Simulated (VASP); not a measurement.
Set up this calculation in VASP 6.6.1, as the native input.

```
Task                               : single point
Functional                         : r2SCANh
Potentials or basis                : VASP PAW PBE potentials, release 64 (Pb_d, Se)
Cutoff                             : 520 eV
k mesh                             : 6 × 6 × 6
Occupations                        : gaussian, width 0.01 eV
Spin                               : no spin polarisation
Dipole correction                  : no
Grid for exact exchange (PRECFOCK) : Normal
Further INCAR settings             : ALGO = Normal; EDIFF = 1e-06; NBANDS = 17
Share of exact exchange            : 0.1
```

Crystal: PbSe.

```
Pb Se
1.0
     0.00000    3.08870    3.08870
     3.08870    0.00000    3.08870
     3.08870    3.08870    0.00000
Pb Se
1 1
Direct
  0.00000 0.00000 0.00000
  0.50000 0.50000 0.50000
```

These files were run (other wordings do the same):

POSCAR

```
PbSe
1.0
    0.0000000000      3.0887022216      3.0887022216
    3.0887022216      0.0000000000      3.0887022216
    3.0887022216      3.0887022216      0.0000000000
Pb Se
1 1
Direct
    0.0000000000      0.0000000000      0.0000000000
    0.5000000000      0.5000000000      0.5000000000
```

INCAR.step1

```
PREC     = Accurate       # precision mode
ENCUT    = 520            # plane-wave cutoff, eV
EDIFF    = 1E-5           # SCF threshold, eV
ISMEAR   = 0              # smearing method
SIGMA    = 0.01           # smearing width, eV
LREAL    = False          # projectors in reciprocal space
LASPH    = True           # aspherical terms in the spheres
NELM     = 60             # most SCF steps
ALGO     = Normal         # electronic algorithm
ISIF     = 2              # what is computed and relaxed
LWAVE    = True           # write WAVECAR
LCHARG   = False          # write CHGCAR
NBANDS   = 17             # bands
GGA      = PE             # functional
```

INCAR.step2

```
PREC     = Accurate       # precision mode
ENCUT    = 520            # plane-wave cutoff, eV
EDIFF    = 1E-6           # SCF threshold, eV
ISMEAR   = 0              # smearing method
SIGMA    = 0.01           # smearing width, eV
LREAL    = False          # projectors in reciprocal space
LASPH    = True           # aspherical terms in the spheres
NELM     = 60             # most SCF steps
ALGO     = Normal         # electronic algorithm
ISIF     = 2              # what is computed and relaxed
LWAVE    = False          # write WAVECAR
LCHARG   = False          # write CHGCAR
METAGGA  = R2SCAN         # meta-GGA
LHFCALC  = True           # exact exchange
AEXX     = 0.1            # exact-exchange fraction
LMIXTAU  = True         
PRECFOCK = Normal       
NBANDS   = 17             # bands
ISTART   = 1
```

KPOINTS

```
Automatic mesh
0
Gamma
  6 6 6
```

Potentials or basis: VASP PAW PBE potentials, release 64 (Pb_d, Se).

Run with:

```sh
$ cat potpaw_PBE.64/Pb_d/POTCAR potpaw_PBE.64/Se/POTCAR > POTCAR
$ cp INCAR.step1 INCAR
$ mpirun -np 1 vasp_std > vasp.out
$ cp INCAR.step2 INCAR
$ mpirun -np 1 vasp_std > vasp.out
```

It gave:

- Pressure: -0.3 GPa
- Band gap on the k mesh: 1.03 eV

Caveat: the PAW data sets were made with another functional, which shifts forces and pressure a little; spin-orbit coupling is left out, which moves the levels of the heavy elements.

It took 43 min on 1 thread of Intel(R) Xeon(R) 6975P-C (Granite Rapids), on a shared host, peak memory 0.23 GiB.
